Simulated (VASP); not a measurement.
# Si16N (a cell with a defect) in VASP: single point with PBEsol

Aim: the single point of Si16N (a cell with a defect) with PBEsol.

All numbers are computed with VASP 6.6.1; they aren't measurements. Logs are shortened: lines on timing, memory, paths and dates and some standing lists are left out, and cuts for length are marked.

### 1 The cell of the first run

The cell holds a defect, 17 atoms: a = 7.679 Å, b = 7.679 Å, c = 7.679 Å, α = 60.00°, β = 60.00°, γ = 60.00°.

### 2 Single point, PBEsol, collinear spin, ferromagnetic start

File INCAR:

```
SYSTEM = Si16N
PREC     = Accurate       ! precision mode
ENCUT    = 520            ! plane-wave cutoff, eV
EDIFF    = 1E-6           ! SCF threshold, eV
ISMEAR   = -1             ! smearing method
SIGMA    = 0.05           ! smearing width, eV
LREAL    = Auto         
LASPH    = .True.         ! aspherical terms in the spheres
NELM     = 150            ! most SCF steps
ALGO     = Normal         ! electronic algorithm
ISIF     = 2              ! what is computed and relaxed
LWAVE    = .False.        ! write WAVECAR
LCHARG   = .False.        ! write CHGCAR
ISPIN    = 2              ! spin polarisation
MAGMOM   = 0 0 0 0 0 0 0 0 0 0 0 0 0 0 0 0 1 ! initial moments
LORBIT   = 11             ! projections on sites
GGA      = PS             ! functional
NBANDS   = 52             ! bands
```

File KPOINTS:

```
Automatic mesh
0
Gamma
  2 2 2
  0 0 0
```

File POSCAR:

```
Si16N
1.0
    0.0000000000      5.4300000000      5.4300000000
    5.4300000000      0.0000000000      5.4300000000
    5.4300000000      5.4300000000      0.0000000000
Si N
16 1
Direct
   -0.0457041883     -0.0012536720      0.0231243571
    0.1641270041      0.1272920631      0.0240754740
   -0.0091914151      0.0491504508      0.4969885943
    0.1049790580      0.1448841248      0.6557945739
   -0.0115608298      0.4891235100      0.0544793004
    0.1094752010      0.6345085708      0.1583729594
   -0.0144863782      0.5191013364      0.5338080644
    0.1061855989      0.6537018094      0.6544174190
    0.5251667807     -0.0181184070     -0.0262727487
    0.5810142155      0.1328465836      0.1369562099
    0.4788426341      0.0094843596      0.5106911447
    0.6256407260      0.1407721206      0.6066828253
    0.4819521305      0.5057298232      0.0126783188
    0.6180646874      0.6128756555      0.1433714983
    0.4794072149      0.5133846929      0.5172319175
    0.6116439527      0.6355541235      0.6384857497
    1.0778077774      0.2161339246      0.2305732221
```

Potentials or basis: VASP PAW PBE potentials, release 64 (Si, N).

On the command line:

```console
$ cat potpaw_PBE.64/Si/POTCAR potpaw_PBE.64/N/POTCAR > POTCAR
$ mpirun -np 1 vasp_std > vasp.out
```

OUTCAR:

```text
SYSTEM = Si16N
   PREC = Accurate
   ENCUT = 520
   EDIFF = 1E-6
   ISMEAR = -1
   LREAL = Auto
   LASPH = .True.
   NELM = 150
   ISIF = 2
   ISPIN = 2
   LORBIT = 11
   GGA = PS

 ion  position               nearest neighbor table
   1  0.954  0.999  0.023-   2 2.28   6 2.31   4 2.33  10 2.34
   2  0.164  0.127  0.024-  17 1.73   1 2.28   9 2.31   5 2.49   4 3.01   3 3.02
   3  0.991  0.049  0.497-  17 1.77  12 2.31   4 2.33   8 2.49   2 3.02
   4  0.105  0.145  0.656-   3 2.33   1 2.33   7 2.35  11 2.35   2 3.01
   5  0.988  0.489  0.054-  17 1.83   6 2.33  14 2.34   2 2.49   8 2.52
   6  0.109  0.635  0.158-   1 2.31   5 2.33  13 2.34   7 2.36
   7  0.986  0.519  0.534-   4 2.35  16 2.35   6 2.36   8 2.36
   8  0.106  0.654  0.654-  15 2.35   7 2.36   3 2.49   5 2.52
   9  0.525  0.982  0.974-   2 2.31  12 2.31  14 2.33  10 2.36
  10  0.581  0.133  0.137-   1 2.34  13 2.35  11 2.35   9 2.36
  11  0.479  0.009  0.511-  16 2.35  10 2.35   4 2.35  12 2.35
  12  0.626  0.141  0.607-   3 2.31   9 2.31  15 2.35  11 2.35
  13  0.482  0.506  0.013-   6 2.34  10 2.35  16 2.35  14 2.35
  14  0.618  0.613  0.143-   9 2.33   5 2.34  13 2.35  15 2.35
  15  0.479  0.513  0.517-   8 2.35  12 2.35  14 2.35  16 2.36
  16  0.612  0.636  0.638-  11 2.35  13 2.35   7 2.35  15 2.36
  17  0.078  0.216  0.231-   2 1.73   3 1.77   5 1.83

  LATTYP: Found a face centered cubic cell.
 ALAT       =    10.8600000000

  Lattice vectors:

 A1 = (   0.0000000000,   5.4300000000,   5.4300000000)
 A2 = (   5.4300000000,   0.0000000000,   5.4300000000)
 A3 = (   5.4300000000,   5.4300000000,   0.0000000000)

Analysis of symmetry for initial positions (statically):
=====================================================================
 Subroutine PRICEL returns:
 Original cell was already a primitive cell.

 Routine SETGRP: Setting up the symmetry group for a
 face centered cubic supercell.

 Subroutine GETGRP returns: Found  1 space group operations
 (whereof  1 operations were pure point group operations)
 out of a pool of 48 trial point group operations.

The static configuration has the point symmetry C_1 .

Analysis of symmetry for dynamics (positions and initial velocities):
=====================================================================
 Subroutine PRICEL returns:
 Original cell was already a primitive cell.

 Routine SETGRP: Setting up the symmetry group for a
 face centered cubic supercell.

 Subroutine GETGRP returns: Found  1 space group operations
 (whereof  1 operations were pure point group operations)
 out of a pool of 48 trial point group operations.

The dynamic configuration has the point symmetry C_1 .

Analysis of structural, dynamic, and magnetic symmetry:
=====================================================================
 Subroutine PRICEL returns:
 Original cell was already a primitive cell.

 Routine SETGRP: Setting up the symmetry group for a
 face centered cubic supercell.

 Subroutine GETGRP returns: Found  1 space group operations
 (whereof  1 operations were pure point group operations)
 out of a pool of 48 trial point group operations.

The overall configuration has the point symmetry C_1 .

 Subroutine INISYM returns: Found  1 space group operations
 (whereof  1 operations are pure point group operations),
 and found     1 'primitive' translations

----------------------------------------------------------------------------------------

                                     Primitive cell

  volume of cell :     320.2060

  direct lattice vectors                    reciprocal lattice vectors
     0.000000000  5.430000000  5.430000000    -0.092081031  0.092081031  0.092081031
     5.430000000  0.000000000  5.430000000     0.092081031 -0.092081031  0.092081031
     5.430000000  5.430000000  0.000000000     0.092081031  0.092081031 -0.092081031

  length of vectors
     7.679179644  7.679179644  7.679179644     0.159489025  0.159489025  0.159489025

  position of ions in fractional coordinates (direct lattice)
     0.954295812  0.998746328  0.023124357
     0.164127004  0.127292063  0.024075474
     0.990808585  0.049150451  0.496988594
     0.104979058  0.144884125  0.655794574
     0.988439170  0.489123510  0.054479300
     0.109475201  0.634508571  0.158372959
[... 9 lines left out ...]
     0.611643953  0.635554124  0.638485750
     0.077807777  0.216133925  0.230573222

  ion indices of the primitive-cell ions
   primitive index   ion index
                 1           1
                 2           2
                 3           3
                 4           4
                 5           5
                 6           6
[... 9 lines left out ...]
                16          16
                17          17

----------------------------------------------------------------------------------------

 KPOINTS: Automatic mesh

Automatic generation of k-mesh.
 Grid dimensions read from file:
 generate k-points for:    2    2    2

 Generating k-lattice:

  Cartesian coordinates                     Fractional coordinates (reciprocal lattice)
    -0.046040516  0.046040516  0.046040516     0.500000000  0.000000000  0.000000000
     0.046040516 -0.046040516  0.046040516     0.000000000  0.500000000  0.000000000
     0.046040516  0.046040516 -0.046040516     0.000000000  0.000000000  0.500000000

  Length of vectors
     0.079744512  0.079744512  0.079744512

  Shift w.r.t. Gamma in fractional coordinates (k-lattice)
     0.000000000  0.000000000  0.000000000

 Subroutine IBZKPT returns following result:
 ===========================================

 Found      8 irreducible k-points:

 Following reciprocal coordinates:
            Coordinates               Weight
  0.000000  0.000000  0.000000      1.000000
  0.500000  0.000000  0.000000      1.000000
  0.000000  0.500000  0.000000      1.000000
  0.000000  0.000000  0.500000      1.000000
  0.500000  0.500000  0.500000      1.000000
  0.500000  0.500000  0.000000      1.000000
  0.000000  0.500000  0.500000      1.000000
  0.500000  0.000000  0.500000      1.000000
   k-points           NKPTS =      8   k-points in BZ     NKDIM =      8   number of bands    NBANDS=     52
   number of dos      NEDOS =    301   number of ions     NIONS =     17
   total plane-waves  NPLWV = 216000
   dimension x,y,z NGX =    60 NGY =   60 NGZ =   60
   dimension x,y,z NGXF=   120 NGYF=  120 NGZF=  120
   ions per type =              16   1
   NGX,Y,Z   is equivalent  to a cutoff of  12.99, 12.99, 12.99 a.u.
   NGXF,Y,Z  is equivalent  to a cutoff of  25.98, 25.98, 25.98 a.u.
 SYSTEM =  Si16N
   PREC   = accura    normal or accurate (medium, high low for compatibility)
   ISTART =      0    job   : 0-new  1-cont  2-samecut
   ICHARG =      2    charge: 1-file 2-atom 10-const
   ISPIN  =      2    spin polarized calculation?
   LNONCOLLINEAR =      F non collinear calculations
   LSORBIT =      F    spin-orbit coupling
   LASPH  =      T    aspherical Exc in radial PAW
   ENCUT  =  520.0 eV  38.22 Ry    6.18 a.u.  14.28 14.28 14.28*2*pi/ulx,y,z
   NELM   =    150;   NELMIN=  2; NELMDL= -5     # of ELM steps
   EDIFF  = 0.1E-05   stopping-criterion for ELM
   LREAL  =      T    real-space projection
   EDIFFG = 0.1E-04   stopping-criterion for IOM
   NSW    =      0    number of steps for IOM
[... 5 lines left out ...]
   TEBEG  =    0.0;   TEEND  =   0.0 temperature during run
   PSTRESS=    0.0 pullay stress
   NELECT =      69.0000    total number of electrons
   NUPDOWN=      -1.0000    fix difference up-down
   EMIN   =  10.00;   EMAX   =-10.00  energy-range for DOS
   EFERMI =   0.00;   METHOD = LEGACY
   ISMEAR =    -1;   SIGMA  =   0.05  broadening in eV -4-tet -1-fermi 0-gaus
   EFERMI_NEDOS =   21; number of points for ismear=-14 and -15
   IALGO  =     38    algorithm
   IMIX   =      4    mixing-type and parameters
     AMIX     =   0.40;   BMIX     =  1.00
     AMIX_MAG =   1.60;   BMIX_MAG =  1.00
  volume/ion in A,a.u.               =      18.84       127.11
  Fermi-wavevector in a.u.,A,eV,Ry     =   0.981480  1.854728 13.106528  0.963303
  Thomas-Fermi vector in A             =   2.112490
   LORBIT       =     11    0 simple, 1 ext, 2 COOP (PROOUT), +10 PAW based schemes
   GGA     = PS    functional components
   LHFCALC =     F    Hartree Fock is set to
   AEXX    =    0.0000 exact exchange contribution
   IVDW    =     0    specifies the selected vdW correction
   LEPSILON=     F    determine dielectric tensor
   LRPA    =     F    only Hartree local field effects (RPA)
 spin polarized calculation
  energy-cutoff  :      520.00
  volume of cell :      320.21
 maximum number of plane-waves:      8646
 NGX is ok and might be reduce to    60

 number of electron      69.0000000 magnetization      -0.0033227

 number of electron      69.0000000 magnetization       0.0000119

 Free energy of the ion-electron system (eV)
  ---------------------------------------------------
  ext. energy  EPLUGINS =         0.00000000
  ---------------------------------------------------
  free energy    TOTEN  =       -98.11397210 eV

  energy without entropy =      -98.08943430  energy(sigma->0) =      -98.10170320

 E-fermi :   6.1106     XC(G=0):  -9.6964

 val. band max:        6.1050720400   @ k =   0.5000   0.5000   0.5000
 cond. band min:       6.1409141171   @ k =   0.0000   0.0000   0.5000
 fundamental gap:      0.0358420771
 Fermi energy:         6.1106165245

 spin component 1

 k-point     1 :       0.0000    0.0000    0.0000
  band No.  band energies     occupation
      1     -10.4814      1.00000
      2      -5.7667      1.00000
      3      -4.1253      1.00000
      4      -3.8073      1.00000
      5      -3.7711      1.00000
      6      -3.1756      1.00000
[... 381 lines left out ...]
     45       9.8818      0.00000
     46      10.1642      0.00000
 Fermi energy:         6.1106165245

 spin component 2

 k-point     1 :       0.0000    0.0000    0.0000
  band No.  band energies     occupation
      1     -10.4813      1.00000
      2      -5.7667      1.00000
      3      -4.1253      1.00000
      4      -3.8073      1.00000
      5      -3.7711      1.00000
      6      -3.1756      1.00000
[... 381 lines left out ...]
     45       9.8818      0.00000
     46      10.1642      0.00000
 [bands above 46 left out]

------------------------ aborting loop because EDIFF is reached ----------------------------------------

  FORCE on cell =-STRESS in cart. coord.  units (eV):
  Direction    XX          YY          ZZ          XY          YZ          ZX
  --------------------------------------------------------------------------------------
  -------------------------------------------------------------------------------------
  Total        7.0380014      0.1900963      2.2796091     -0.2308562      2.2698782     -1.0715709
  in kB       35.2152232      0.9511628     11.4062130     -1.1551079     11.3575237     -5.3616940
  external PRESSURE =      15.8575330 kB  Pullay stress =       0.0000000 kB

 VOLUME and BASIS-vectors are now :
 -----------------------------------------------------------------------------
  energy-cutoff  :      520.00
  volume of cell :      320.21
      direct lattice vectors                 reciprocal lattice vectors
     0.000000000  5.430000000  5.430000000    -0.092081031  0.092081031  0.092081031
     5.430000000  0.000000000  5.430000000     0.092081031 -0.092081031  0.092081031
     5.430000000  5.430000000  0.000000000     0.092081031  0.092081031 -0.092081031

 POSITION                                       TOTAL-FORCE (eV/Angst)
 -----------------------------------------------------------------------------------
      5.54876      5.30739     10.60502         0.001301      0.000312     -0.004023
      0.82193      1.02194      1.58241        -0.036218     -0.014813     -0.001104
      2.96554      8.07874      5.64698        -0.009296      0.003873      0.005097
      4.34769      4.13100      1.35676        -0.002061      0.002122      0.002183
      2.95176      5.66305      8.02317        -0.000195     -0.001814      0.003568
      4.30535      1.45442      4.03983         0.001044     -0.000016      0.005765
[... 9 lines left out ...]
      6.91804      6.78820      6.77229        -0.000789     -0.002530     -0.001801
      2.42562      1.67451      1.59610         0.036110      0.018753     -0.008253
 -----------------------------------------------------------------------------------
    total drift:                               -0.000590     -0.000110      0.003073

  FREE ENERGIE OF THE ION-ELECTRON SYSTEM (eV)
  ---------------------------------------------------
  free  energy   TOTEN  =       -98.1139720992 eV

  energy  without entropy=      -98.0894343050  energy(sigma->0) =      -98.10170320

 total charge

# of ion       s       p       d       tot
------------------------------------------
    1        0.754   0.977   0.000   1.731
    2        0.770   0.916   0.000   1.686
    3        0.752   0.905   0.000   1.657
    4        0.747   0.954   0.000   1.701
    5        0.735   0.894   0.000   1.629
    6        0.752   0.952   0.000   1.704
[... 9 lines left out ...]
   16        0.739   0.955   0.000   1.694
   17        1.252   2.569   0.000   3.821
--------------------------------------------------
tot         13.222  17.599   0.000  30.821

 magnetization (x)

# of ion       s       p       d       tot
------------------------------------------
    1        0.000   0.000   0.000   0.000
    2        0.000   0.000   0.000   0.000
    3       -0.000  -0.000   0.000  -0.000
    4        0.000   0.000   0.000   0.000
    5        0.000   0.000   0.000   0.000
    6        0.000  -0.000   0.000   0.000
[... 9 lines left out ...]
   16       -0.000  -0.000   0.000  -0.000
   17       -0.000  -0.000   0.000  -0.000
--------------------------------------------------
tot          0.000   0.000   0.000   0.000
```

Wall time 11 min (1 thread of Intel Xeon 6975P-C, shared host); peak memory 0.72 GiB.

What came out:

```
Free energy                                           : -98.1140 eV
Pressure                                              : 1.6 GPa
Largest force                                         : 0.042 eV/Å
Net moment                                            : 0.00 μB per cell
Valence electrons inside the program's atomic spheres : Si 1.73, 1.69, 1.66, 1.70, 1.63, 1.64, 1.71, 1.68 (each value once); N 3.82
```

Forces on the atoms (eV/Å):
```
Si   0.001  0.000 -0.004
Si  -0.036 -0.015 -0.001
Si  -0.009  0.004  0.005
Si  -0.002  0.002  0.002
Si   0.000 -0.002  0.004
Si   0.001  0.000  0.006
Si   0.001 -0.003 -0.002
Si   0.003 -0.002  0.001
Si  -0.005  0.000 -0.004
Si  -0.001 -0.002 -0.006
Si   0.006  0.004 -0.002
Si   0.003  0.002  0.004
Si   0.003 -0.004  0.006
Si   0.003 -0.002  0.003
Si  -0.002  0.002 -0.001
Si  -0.001 -0.003 -0.002
N    0.036  0.019 -0.008
```

Caveat: the k points lie up to 0.50 Å⁻¹ apart; the PAW data sets were made with another functional, which shifts forces and pressure a little.
